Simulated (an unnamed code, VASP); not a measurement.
One calculation of YN, two programs

```
Y N
1.0
     0.00000    2.76409    2.63372
     2.76409    0.00000    2.63372
     2.76409    2.76409    0.00000
Y N
1 1
Direct
  0.00000 0.00000 0.00000
  0.25000 0.25000 0.25000
```

Change from the starting cell: biaxial_xy strain +5.0%.

Alike in both runs: task single point; functional r2SCAN; k mesh 8 × 8 × 8; no spin polarisation.

```csv
,VASP,unnamed code
version,VASP 6.6.1,unnamed code
potentials or method,"VASP PAW PBE potentials, release 64 (Y_sv, N)","plane waves, PAW"
plane-wave cutoff (eV),660,500
occupations,"gaussian, width 0.01 eV",fixed
valence electrons in the cell,16,16
```

|  | VASP | unnamed code | unnamed code less VASP |
| --- | --- | --- | --- |
| gap on the k mesh at the Fermi level (eV) | 2.21 | 2.20 | -0.012 |
| pressure (GPa) | -9.5 | -9.6 | -0.16 |
| traceless stress, the component that is largest in VASP (GPa) | 1.17 | 1.18 | +0.010 |

VASP's potentials were made for PBE, not for r2SCAN.
